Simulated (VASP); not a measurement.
Set up this calculation in VASP 6.6.1, as the native input.

```yaml
Task: single point
Functional: PBE
Potentials_or_basis: VASP PAW PBE potentials, release 64 (Nb_sv, W_sv)
Cutoff: 400 eV
k_mesh: 12 × 12 × 1
Occupations: methfessel-paxton, width 0.1 eV
Spin: no spin polarisation
Dipole_correction: yes
Further_INCAR_settings: ALGO = Normal; EDIFF = 1e-06; NBANDS = 50; NELMDL = -8
```

The structure of NbW (an interface model) lies in POSCAR:

```
NbW
1.0
    2.8674683021     -0.0000000080      0.0000000000
   -0.9558227749      2.7034750390      0.0000000000
    0.0000000000      0.0000000000     31.7875686555
Nb W
3 3
Direct
    0.0000000000      0.0000000000      0.3145883886
    0.5000060861      0.4999939139      0.3848096611
    0.0000235651     -0.0000235651      0.4589354812
    0.4999870894      0.5000129106      0.5292576126
    0.9999682370      0.0000317630      0.5976571764
    0.4999540558      0.5000459442      0.6629470487
```

One way to write it, as run:

INCAR

```
SYSTEM = NbW
PREC = Accurate
ENCUT = 400
EDIFF = 1E-6
ISMEAR = 1
SIGMA = 0.1
LREAL = .FALSE.
LASPH = .TRUE.
NELM = 120
ALGO = Normal
ISIF = 2
LWAVE = .FALSE.
LCHARG = .FALSE.
LDIPOL = .TRUE.
IDIPOL = 3
DIPOL = 0.5 0.5 0.491
GGA = PE
NBANDS = 50
GGA_COMPAT = .FALSE.
NELMDL = -8
```

KPOINTS

```
Automatic mesh
0
G
  12 12 1
  0 0 0
```

Potentials or basis: VASP PAW PBE potentials, release 64 (Nb_sv, W_sv).

Launch:

```bash
$ cat potpaw_PBE.64/Nb_sv/POTCAR potpaw_PBE.64/W_sv/POTCAR > POTCAR
$ mpirun -np 1 vasp_std > vasp.out
```

It gave:

| Property | Result |
| --- | --- |
| Largest force | 0.033 eV/Å |
| Band gap on the k mesh | zero (an odd number of electrons rules out a gap without spin polarisation) |

Caveat: spin-orbit coupling is left out, which moves the levels of the heavy elements.

Wall time 13 min on 1 thread of Intel(R) Xeon(R) Platinum 8488C (Sapphire Rapids), on a shared host, peak memory 0.44 GiB.
